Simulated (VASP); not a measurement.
# ZrN (Fm-3m) in VASP: single point with PBE

Aim: the single point of ZrN with PBE.

Program: VASP 6.6.1. These are calculated values, not measurements. Logs are shortened: lines on timing, memory, paths and dates and some standing lists are left out, and cuts for length are marked.

## 1. The cell of the first run

It takes space group Fm-3m (No. 225, cubic). Conventional cell: a = 4.595 Å, b = 4.595 Å, c = 4.595 Å, α = 90.00°, β = 90.00°, γ = 90.00°. Within 3.0 Å of Zr (site symmetry m-3m) lie 6 N at 2.30 Å. N (site symmetry m-3m) has 6 Zr at 2.30 Å within 3.0 Å.

## 2. Single point, PBE

Contents of INCAR:

```
SYSTEM = ZrN
PREC     = Accurate       ! precision mode
ENCUT    = 600            ! plane-wave cutoff, eV
EDIFF    = 1E-6           ! SCF threshold, eV
ISMEAR   = 0              ! smearing method
SIGMA    = 0.1            ! smearing width, eV
LREAL    = .False.        ! projectors in reciprocal space
LASPH    = .True.         ! aspherical terms in the spheres
NELM     = 120            ! most SCF steps
ALGO     = Normal         ! electronic algorithm
ISIF     = 2              ! what is computed and relaxed
LWAVE    = .False.        ! write WAVECAR
LCHARG   = .False.        ! write CHGCAR
GGA      = PE             ! functional
NBANDS   = 16             ! bands
GGA_COMPAT= .False.
```

Contents of KPOINTS:

```
regular mesh
0
Gamma
  16 16 16
  0 0 0
```

Contents of POSCAR:

```
ZrN
1.0
    0.0000000000      2.2975649460      2.2975649460
    2.2975649460      0.0000000000      2.2975649460
    2.2975649460      2.2975649460      0.0000000000
Zr N
1 1
Direct
    0.0000000000      0.0000000000      0.0000000000
    0.5000000000      0.5000000000      0.5000000000
```

Potentials or basis: VASP PAW PBE potentials, release 64 (Zr_sv, N).

Run with:

```
> cat potpaw_PBE.64/Zr_sv/POTCAR potpaw_PBE.64/N/POTCAR > POTCAR
> mpirun -np 1 vasp_std > vasp.out
```

OUTCAR:

```text
SYSTEM = ZrN
   PREC = Accurate
   ENCUT = 600
   EDIFF = 1E-6
   ISMEAR = 0
   LREAL = .False.
   LASPH = .True.
   NELM = 120
   ISIF = 2
   GGA = PE

 ion  position               nearest neighbor table
   1  0.000  0.000  0.000-   2 2.30   2 2.30   2 2.30   2 2.30   2 2.30   2 2.30
   2  0.500  0.500  0.500-   1 2.30   1 2.30   1 2.30   1 2.30   1 2.30   1 2.30

  LATTYP: Found a face centered cubic cell.
 ALAT       =     4.5951298920

  Lattice vectors:

 A1 = (   0.0000000000,   2.2975649460,   2.2975649460)
 A2 = (   2.2975649460,   0.0000000000,   2.2975649460)
 A3 = (   2.2975649460,   2.2975649460,   0.0000000000)

Analysis of symmetry for initial positions (statically):
=====================================================================
 Subroutine PRICEL returns:
 Original cell was already a primitive cell.

 Routine SETGRP: Setting up the symmetry group for a
 face centered cubic supercell.

 Subroutine GETGRP returns: Found 48 space group operations
 (whereof 48 operations were pure point group operations)
 out of a pool of 48 trial point group operations.

The static configuration has the point symmetry O_h .

Analysis of symmetry for dynamics (positions and initial velocities):
=====================================================================
 Subroutine PRICEL returns:
 Original cell was already a primitive cell.

 Routine SETGRP: Setting up the symmetry group for a
 face centered cubic supercell.

 Subroutine GETGRP returns: Found 48 space group operations
 (whereof 48 operations were pure point group operations)
 out of a pool of 48 trial point group operations.

The dynamic configuration has the point symmetry O_h .

 Subroutine INISYM returns: Found 48 space group operations
 (whereof 48 operations are pure point group operations),
 and found     1 'primitive' translations

----------------------------------------------------------------------------------------

                                     Primitive cell

  volume of cell :      24.2568

  direct lattice vectors                    reciprocal lattice vectors
     0.000000000  2.297564946  2.297564946    -0.217621705  0.217621705  0.217621705
     2.297564946  0.000000000  2.297564946     0.217621705 -0.217621705  0.217621705
     2.297564946  2.297564946  0.000000000     0.217621705  0.217621705 -0.217621705

  length of vectors
     3.249247507  3.249247507  3.249247507     0.376931849  0.376931849  0.376931849

  position of ions in fractional coordinates (direct lattice)
     0.000000000  0.000000000  0.000000000
     0.500000000  0.500000000  0.500000000

  ion indices of the primitive-cell ions
   primitive index   ion index
                 1           1
                 2           2

[... 76 lines left out ...]
   NFREE  =      0    steps in history (QN), initial steepest desc. (CG)
   ISIF   =      2    stress and relaxation
   ISYM   =      2    0-nonsym 1-usesym 2-fastsym
   POTIM  = 0.5000    time-step for ionic-motion
   TEBEG  =    0.0;   TEEND  =   0.0 temperature during run
   PSTRESS=    0.0 pullay stress
   NELECT =      17.0000    total number of electrons
   NUPDOWN=      -1.0000    fix difference up-down
   EMIN   =  10.00;   EMAX   =-10.00  energy-range for DOS
   EFERMI =   0.00;   METHOD = LEGACY
   ISMEAR =     0;   SIGMA  =   0.10  broadening in eV -4-tet -1-fermi 0-gaus
   EFERMI_NEDOS =   21; number of points for ismear=-14 and -15
   IALGO  =     38    algorithm
   IMIX   =      4    mixing-type and parameters
     AMIX     =   0.40;   BMIX     =  1.00
     AMIX_MAG =   1.60;   BMIX_MAG =  1.00
  volume/ion in A,a.u.               =      12.13        81.85
  Fermi-wavevector in a.u.,A,eV,Ry     =   1.454164  2.747971 28.770778  2.114592
  Thomas-Fermi vector in A             =   2.571346
   LORBIT       =      0    0 simple, 1 ext, 2 COOP (PROOUT), +10 PAW based schemes
   GGA     = PE    functional components
   LHFCALC =     F    Hartree Fock is set to
   AEXX    =    0.0000 exact exchange contribution
   IVDW    =     0    specifies the selected vdW correction
   LEPSILON=     F    determine dielectric tensor
   LRPA    =     F    only Hartree local field effects (RPA)
 non-spin polarized calculation
 Gauss-broadening in eV      SIGMA  =   0.10
  energy-cutoff  :      600.00
  volume of cell :       24.26
 maximum number of plane-waves:       869
 NGX is ok and might be reduce to    28

 number of electron      17.0000000 magnetization

 Free energy of the ion-electron system (eV)
  ---------------------------------------------------
  ext. energy  EPLUGINS =         0.00000000
  ---------------------------------------------------
  free energy    TOTEN  =       -20.37470540 eV

  energy without entropy =      -20.37093175  energy(sigma->0) =      -20.37281858

 E-fermi :  11.8828     XC(G=0): -12.4691

 val. band max:       11.8751954566   @ k =   0.4375   0.1875   0.0625
 cond. band min:      11.8893628115   @ k =  -0.1250   0.0625   0.0000
 fundamental gap:      0.0141673548
 Fermi energy:        11.8828306514

 k-point     1 :       0.0000    0.0000    0.0000
  band No.  band energies     occupation
      1     -37.7280      2.00000
      2     -15.3559      2.00000
      3     -15.3559      2.00000
      4     -15.3559      2.00000
      5      -4.3614      2.00000
      6       9.2355      2.00000
[... 433 lines left out ...]
      3     -15.3831      2.00000
      4     -15.3571      2.00000
      5      -4.1580      2.00000
      6       8.3479      2.00000
[... 8 lines left out ...]
     15      21.7390      0.00000
     16      32.0208      0.00000

 [... further k-points ...]

------------------------ aborting loop because EDIFF is reached ----------------------------------------

  FORCE on cell =-STRESS in cart. coord.  units (eV):
  Direction    XX          YY          ZZ          XY          YZ          ZX
  --------------------------------------------------------------------------------------
  -------------------------------------------------------------------------------------
  Total        0.0104520      0.0104520      0.0104520      0.0000000      0.0000000      0.0000000
  in kB        0.6903600      0.6903600      0.6903600      0.0000000      0.0000000      0.0000000
  external PRESSURE =       0.6903600 kB  Pullay stress =       0.0000000 kB

 VOLUME and BASIS-vectors are now :
 -----------------------------------------------------------------------------
  energy-cutoff  :      600.00
  volume of cell :       24.26
      direct lattice vectors                 reciprocal lattice vectors
     0.000000000  2.297564946  2.297564946    -0.217621705  0.217621705  0.217621705
     2.297564946  0.000000000  2.297564946     0.217621705 -0.217621705  0.217621705
     2.297564946  2.297564946  0.000000000     0.217621705  0.217621705 -0.217621705

 POSITION                                       TOTAL-FORCE (eV/Angst)
 -----------------------------------------------------------------------------------
      0.00000      0.00000      0.00000        -0.000000      0.000000      0.000000
      2.29756      2.29756      2.29756         0.000000     -0.000000     -0.000000
 -----------------------------------------------------------------------------------
    total drift:                                0.000000      0.000000      0.000000

  FREE ENERGIE OF THE ION-ELECTRON SYSTEM (eV)
  ---------------------------------------------------
  free  energy   TOTEN  =       -20.3747054029 eV

  energy  without entropy=      -20.3709317474  energy(sigma->0) =      -20.37281858
```

OSZICAR:

```text
N       E                     dE             d eps       ncg     rms          rms(c)
DAV:   1     0.128366618482E+03    0.12837E+03   -0.99645E+03  4640   0.118E+03
DAV:   2    -0.186359676212E+02   -0.14700E+03   -0.13773E+03  6096   0.325E+02
DAV:   3    -0.237768636244E+02   -0.51409E+01   -0.51123E+01  6656   0.573E+01
DAV:   4    -0.238423579987E+02   -0.65494E-01   -0.65474E-01  5928   0.559E+00
DAV:   5    -0.238433224219E+02   -0.96442E-03   -0.96440E-03  6480   0.476E-01    0.214E+01
DAV:   6    -0.205380363638E+02    0.33053E+01   -0.72326E+00  5488   0.260E+01    0.819E+00
DAV:   7    -0.204041124489E+02    0.13392E+00   -0.52823E-01  5528   0.673E+00    0.661E+00
DAV:   8    -0.203892242545E+02    0.14888E-01   -0.23512E-01  6248   0.440E+00    0.367E+00
DAV:   9    -0.203747818213E+02    0.14442E-01   -0.48238E-02  5184   0.205E+00    0.960E-01
DAV:  10    -0.203747242442E+02    0.57577E-04   -0.20198E-03  5656   0.481E-01    0.124E-01
DAV:  11    -0.203747099769E+02    0.14267E-04   -0.47189E-05  5984   0.580E-02    0.723E-02
DAV:  12    -0.203747059272E+02    0.40497E-05   -0.79594E-06  5560   0.222E-02    0.588E-03
DAV:  13    -0.203747054029E+02    0.52436E-06   -0.23273E-07  3072   0.548E-03
   1 F= -.20374705E+02 E0= -.20372819E+02  d E =-.377366E-02
```

Run time: 2.5 min. Hardware: 1 thread of AMD EPYC, shared host; peak memory 0.18 GiB.

What came out:

```
Free energy            : -20.3747 eV
Pressure               : 0.1 GPa
Band gap on the k mesh : zero (an odd number of electrons rules out a gap without spin polarisation)
```

Levels at points of the mesh, in eV from the Fermi level:
```
           k point  band 6  band 7  band 8  band 9  band 10  band 11  band 12  band 13
(0.00, 0.00, 0.00)   -2.65   -2.65   -2.65   -0.40    -0.40    -0.40     1.57     1.57
(0.50, 0.00, 0.00)   -7.62   -5.66   -5.66    2.99     3.05     3.05     4.72     7.64
(0.50, 0.50, 0.00)   -4.57   -3.45   -3.16   -3.16     3.34     4.48     4.48     4.88
```

Caveat: an odd number of electrons without spin polarisation forces a metal; a magnetic or distorted state may lie lower.
